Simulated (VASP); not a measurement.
# InP (zincblende type) (F-43m) in VASP: single point with PBE

Aim: the single point of InP (zincblende type) with PBE.

Everything below comes from runs of VASP 6.6.1. Logs are shortened: lines on timing, memory, paths and dates and some standing lists are left out, and cuts for length are marked.

**1. The cell of the first run**

It takes space group F-43m (No. 216, cubic). The conventional cell has a = 5.959 Å, b = 5.959 Å, c = 5.959 Å, α = 90.00°, β = 90.00°, γ = 90.00°. In (site symmetry -43m) has 4 P at 2.58 Å within 3.4 Å. Within 3.4 Å of P (site symmetry -43m) lie 4 In at 2.58 Å.

**2. Single point, PBE**

File INCAR:

```
PREC     = Accurate       # precision mode
ENCUT    = 500            # plane-wave cutoff, eV
EDIFF    = 1E-6           # SCF threshold, eV
ISMEAR   = -1             # smearing method
SIGMA    = 0.02           # smearing width, eV
LREAL    = F              # projectors in reciprocal space
LASPH    = T              # aspherical terms in the spheres
NELM     = 120            # most SCF steps
ALGO     = Normal         # electronic algorithm
ISIF     = 2              # what is computed and relaxed
LWAVE    = F              # write WAVECAR
LCHARG   = F              # write CHGCAR
GGA      = PE             # functional
NBANDS   = 16             # bands
GGA_COMPAT= F
```

File KPOINTS:

```
Automatic mesh
0
Gamma
  10 10 10
```

File POSCAR:

```
InP
1.0
    0.0000000000      2.9797366494      2.9797366494
    2.9797366494      0.0000000000      2.9797366494
    2.9797366494      2.9797366494      0.0000000000
In P
1 1
Direct
    0.0000000000      0.0000000000      0.0000000000
    0.2500000000      0.2500000000      0.2500000000
```

Potentials or basis: VASP PAW PBE potentials, release 64 (In_d, P).

Command:

```
$ cat potpaw_PBE.64/In_d/POTCAR potpaw_PBE.64/P/POTCAR > POTCAR
$ mpirun -np 1 vasp_std > vasp.out
```

OUTCAR:

```text
PREC = Accurate
   ENCUT = 500
   EDIFF = 1E-6
   ISMEAR = -1
   LREAL = F
   LASPH = T
   NELM = 120
   ISIF = 2
   GGA = PE

 ion  position               nearest neighbor table
   1  0.000  0.000  0.000-   2 2.58   2 2.58   2 2.58   2 2.58
   2  0.250  0.250  0.250-   1 2.58   1 2.58   1 2.58   1 2.58

  LATTYP: Found a face centered cubic cell.
 ALAT       =     5.9594732988

  Lattice vectors:

 A1 = (   0.0000000000,   2.9797366494,   2.9797366494)
 A2 = (   2.9797366494,   0.0000000000,   2.9797366494)
 A3 = (   2.9797366494,   2.9797366494,   0.0000000000)

Analysis of symmetry for initial positions (statically):
=====================================================================
 Subroutine PRICEL returns:
 Original cell was already a primitive cell.

 Routine SETGRP: Setting up the symmetry group for a
 face centered cubic supercell.

 Subroutine GETGRP returns: Found 24 space group operations
 (whereof 24 operations were pure point group operations)
 out of a pool of 48 trial point group operations.

The static configuration has the point symmetry T_d .

Analysis of symmetry for dynamics (positions and initial velocities):
=====================================================================
 Subroutine PRICEL returns:
 Original cell was already a primitive cell.

 Routine SETGRP: Setting up the symmetry group for a
 face centered cubic supercell.

 Subroutine GETGRP returns: Found 24 space group operations
 (whereof 24 operations were pure point group operations)
 out of a pool of 48 trial point group operations.

The dynamic configuration has the point symmetry T_d .

 Subroutine INISYM returns: Found 24 space group operations
 (whereof 24 operations are pure point group operations),
 and found     1 'primitive' translations

----------------------------------------------------------------------------------------

                                     Primitive cell

  volume of cell :      52.9132

  direct lattice vectors                    reciprocal lattice vectors
     0.000000000  2.979736649  2.979736649    -0.167800064  0.167800064  0.167800064
     2.979736649  0.000000000  2.979736649     0.167800064 -0.167800064  0.167800064
     2.979736649  2.979736649  0.000000000     0.167800064  0.167800064 -0.167800064

  length of vectors
     4.213983982  4.213983982  4.213983982     0.290638236  0.290638236  0.290638236

  position of ions in fractional coordinates (direct lattice)
     0.000000000  0.000000000  0.000000000
     0.250000000  0.250000000  0.250000000

  ion indices of the primitive-cell ions
   primitive index   ion index
                 1           1
                 2           2

----------------------------------------------------------------------------------------

 KPOINTS: Automatic mesh

Automatic generation of k-mesh.
 Grid dimensions read from file:
 generate k-points for:   10   10   10

 Generating k-lattice:

  Cartesian coordinates                     Fractional coordinates (reciprocal lattice)
    -0.016780006  0.016780006  0.016780006     0.100000000  0.000000000  0.000000000
     0.016780006 -0.016780006  0.016780006     0.000000000  0.100000000  0.000000000
     0.016780006  0.016780006 -0.016780006     0.000000000  0.000000000  0.100000000

  Length of vectors
     0.029063824  0.029063824  0.029063824

  Shift w.r.t. Gamma in fractional coordinates (k-lattice)
     0.000000000  0.000000000  0.000000000

 Subroutine IBZKPT returns following result:
 ===========================================

 Found     47 irreducible k-points:

 Following reciprocal coordinates:
            Coordinates               Weight
  0.000000  0.000000  0.000000      1.000000
  0.100000  0.000000  0.000000      8.000000
  0.200000  0.000000  0.000000      8.000000
  0.300000  0.000000  0.000000      8.000000
  0.400000  0.000000  0.000000      8.000000
  0.500000  0.000000  0.000000      4.000000
[... 16 lines left out ...]
  0.300000  0.300000  0.000000      6.000000
  0.400000  0.300000  0.000000     24.000000
 [... further k-points ...]
   k-points           NKPTS =     47   k-points in BZ     NKDIM =     47   number of bands    NBANDS=     16
   number of dos      NEDOS =    301   number of ions     NIONS =      2
   total plane-waves  NPLWV =  32768
   dimension x,y,z NGX =    32 NGY =   32 NGZ =   32
   dimension x,y,z NGXF=    64 NGYF=   64 NGZF=   64
   ions per type =               1   1
   NGX,Y,Z   is equivalent  to a cutoff of  12.62, 12.62, 12.62 a.u.
   NGXF,Y,Z  is equivalent  to a cutoff of  25.25, 25.25, 25.25 a.u.
 SYSTEM =  unknown system
   PREC   = accura    normal or accurate (medium, high low for compatibility)
   ISTART =      0    job   : 0-new  1-cont  2-samecut
   ICHARG =      2    charge: 1-file 2-atom 10-const
   ISPIN  =      1    spin polarized calculation?
   LNONCOLLINEAR =      F non collinear calculations
   LSORBIT =      F    spin-orbit coupling
   LASPH  =      T    aspherical Exc in radial PAW
   ENCUT  =  500.0 eV  36.75 Ry    6.06 a.u.   7.68  7.68  7.68*2*pi/ulx,y,z
   NELM   =    120;   NELMIN=  2; NELMDL= -5     # of ELM steps
   EDIFF  = 0.1E-05   stopping-criterion for ELM
   LREAL  =      F    real-space projection
   EDIFFG = 0.1E-04   stopping-criterion for IOM
   NSW    =      0    number of steps for IOM
   IBRION =     -1    ionic relax: 0-MD 1-quasi-New 2-CG
   NFREE  =      0    steps in history (QN), initial steepest desc. (CG)
   ISIF   =      2    stress and relaxation
   ISYM   =      2    0-nonsym 1-usesym 2-fastsym
   POTIM  = 0.5000    time-step for ionic-motion
   TEBEG  =    0.0;   TEEND  =   0.0 temperature during run
   PSTRESS=    0.0 pullay stress
   NELECT =      18.0000    total number of electrons
   NUPDOWN=      -1.0000    fix difference up-down
   EMIN   =  10.00;   EMAX   =-10.00  energy-range for DOS
   EFERMI =   0.00;   METHOD = LEGACY
   ISMEAR =    -1;   SIGMA  =   0.02  broadening in eV -4-tet -1-fermi 0-gaus
   EFERMI_NEDOS =   21; number of points for ismear=-14 and -15
   IALGO  =     38    algorithm
   IMIX   =      4    mixing-type and parameters
     AMIX     =   0.40;   BMIX     =  1.00
     AMIX_MAG =   1.60;   BMIX_MAG =  1.00
  volume/ion in A,a.u.               =      26.46       178.54
  Fermi-wavevector in a.u.,A,eV,Ry     =   1.142820  2.159616 17.769716  1.306037
  Thomas-Fermi vector in A             =   2.279517
   LORBIT       =      0    0 simple, 1 ext, 2 COOP (PROOUT), +10 PAW based schemes
   GGA     = PE    functional components
   LHFCALC =     F    Hartree Fock is set to
   AEXX    =    0.0000 exact exchange contribution
   IVDW    =     0    specifies the selected vdW correction
   LEPSILON=     F    determine dielectric tensor
   LRPA    =     F    only Hartree local field effects (RPA)
 non-spin polarized calculation
  energy-cutoff  :      500.00
  volume of cell :       52.91
 maximum number of plane-waves:      1363
   NGX = 15   NGY = 15   NGZ = 15

 number of electron      18.0000005 magnetization

 Free energy of the ion-electron system (eV)
  ---------------------------------------------------
  ext. energy  EPLUGINS =         0.00000000
  ---------------------------------------------------
  free energy    TOTEN  =        -8.40804895 eV

  energy without entropy =       -8.40804892  energy(sigma->0) =       -8.40804894

 E-fermi :   4.8869     XC(G=0):  -9.0637

 val. band max:        4.6560451827   @ k =   0.0000   0.0000   0.0000
 cond. band min:       5.0954238393   @ k =   0.0000   0.0000   0.0000
 fundamental gap:      0.4393786566
 Fermi energy:         4.8869410079

 k-point     1 :       0.0000    0.0000    0.0000
  band No.  band energies     occupation
      1      -9.4383      2.00000
      2      -9.4383      2.00000
      3      -9.4383      2.00000
      4      -9.3097      2.00000
      5      -9.3097      2.00000
      6      -6.5306      2.00000
[... 8 lines left out ...]
     15      14.0253      0.00000
     16      14.0253      0.00000

 k-point     2 :       0.1000    0.0000    0.0000
  band No.  band energies     occupation
      1      -9.4482      2.00000
      2      -9.4342      2.00000
      3      -9.4342      2.00000
      4      -9.3097      2.00000
      5      -9.3097      2.00000
      6      -6.4247      2.00000
[... 8 lines left out ...]
     15      13.5621      0.00000
     16      13.5621      0.00000

 k-point     3 :       0.2000    0.0000    0.0000
  band No.  band energies     occupation
      1      -9.4734      2.00000
      2      -9.4242      2.00000
      3      -9.4242      2.00000
      4      -9.3087      2.00000
      5      -9.3087      2.00000
      6      -6.1208      2.00000
[... 8 lines left out ...]
     15      13.1599      0.00000
     16      13.9054      0.00000

 k-point     4 :       0.3000    0.0000    0.0000
  band No.  band energies     occupation
      1      -9.5034      2.00000
      2      -9.4138      2.00000
      3      -9.4138      2.00000
      4      -9.3054      2.00000
      5      -9.3054      2.00000
      6      -5.6685      2.00000
[... 8 lines left out ...]
     15      13.4289      0.00000
     16      13.5044      0.00000
[... 324 lines left out ...]
 k-point    22 :      -0.2000    0.2000    0.0000
  band No.  band energies     occupation
      1      -9.5124      2.00000
      2      -9.4071      2.00000
      3      -9.4055      2.00000
      4      -9.3134      2.00000
      5      -9.3025      2.00000
      6      -5.5144      2.00000
[... 8 lines left out ...]
     15      14.7283      0.00000
     16      15.7366      0.00000

 k-point    23 :       0.3000    0.3000    0.0000
  band No.  band energies     occupation
      1      -9.5460      2.00000
      2      -9.3817      2.00000
      3      -9.3817      2.00000
      4      -9.3352      2.00000
      5      -9.2905      2.00000
      6      -5.3774      2.00000
[... 8 lines left out ...]
     15      14.7832      0.00000
     16      17.2430      0.00000

 k-point    24 :       0.4000    0.3000    0.0000
  band No.  band energies     occupation
      1      -9.5627      2.00000
      2      -9.3740      2.00000
      3      -9.3713      2.00000
      4      -9.3380      2.00000
      5      -9.2874      2.00000
      6      -4.9972      2.00000
[... 8 lines left out ...]
     15      15.1862      0.00000
     16      17.0927      0.00000

 [... further k-points ...]

------------------------ aborting loop because EDIFF is reached ----------------------------------------

  FORCE on cell =-STRESS in cart. coord.  units (eV):
  Direction    XX          YY          ZZ          XY          YZ          ZX
  --------------------------------------------------------------------------------------
  -------------------------------------------------------------------------------------
  Total       -0.0158479     -0.0158479     -0.0158479     -0.0000000      0.0000000     -0.0000000
  in kB       -0.4798634     -0.4798634     -0.4798634     -0.0000000      0.0000000     -0.0000000
  external PRESSURE =      -0.4798634 kB  Pullay stress =       0.0000000 kB

 VOLUME and BASIS-vectors are now :
 -----------------------------------------------------------------------------
  energy-cutoff  :      500.00
  volume of cell :       52.91
      direct lattice vectors                 reciprocal lattice vectors
     0.000000000  2.979736649  2.979736649    -0.167800064  0.167800064  0.167800064
     2.979736649  0.000000000  2.979736649     0.167800064 -0.167800064  0.167800064
     2.979736649  2.979736649  0.000000000     0.167800064  0.167800064 -0.167800064

 POSITION                                       TOTAL-FORCE (eV/Angst)
 -----------------------------------------------------------------------------------
      0.00000      0.00000      0.00000         0.000000      0.000000      0.000000
      1.48987      1.48987      1.48987        -0.000000     -0.000000     -0.000000
 -----------------------------------------------------------------------------------
    total drift:                               -0.000000     -0.000000     -0.000000

  FREE ENERGIE OF THE ION-ELECTRON SYSTEM (eV)
  ---------------------------------------------------
  free  energy   TOTEN  =        -8.4080489495 eV

  energy  without entropy=       -8.4080489208  energy(sigma->0) =       -8.40804894
```

Wall time 23 s (1 thread of Intel Xeon 8481C, shared host); peak memory 0.19 GiB.

Results:

```yaml
Free_energy: -8.4080 eV
Pressure: 0.0 GPa
Band_gap_on_the_k_mesh: 0.44 eV
```

Levels at points of the mesh, in eV from the valence-band top:
| k point | band 5 | band 6 | band 7 | band 8 | band 9 | band 10 | band 11 | band 12 | band 13 | band 14 |
| --- | --- | --- | --- | --- | --- | --- | --- | --- | --- | --- |
| (0.00, 0.00, 0.00) | -13.97 | -11.19 | 0.00 | 0.00 | 0.00 | 0.44 | 4.09 | 4.09 | 4.09 | 8.35 |
| (0.50, 0.00, 0.00) | -13.95 | -9.62 | -5.47 | -0.90 | -0.90 | 1.38 | 4.80 | 4.80 | 6.99 | 9.26 |
| (0.50, 0.50, 0.00) | -13.94 | -9.02 | -5.54 | -2.16 | -2.16 | 1.85 | 2.26 | 8.91 | 9.26 | 9.26 |

Caveat: semilocal functionals underestimate gaps, and a narrow one can read as zero; spin-orbit coupling is left out, which moves the levels of the heavy elements.
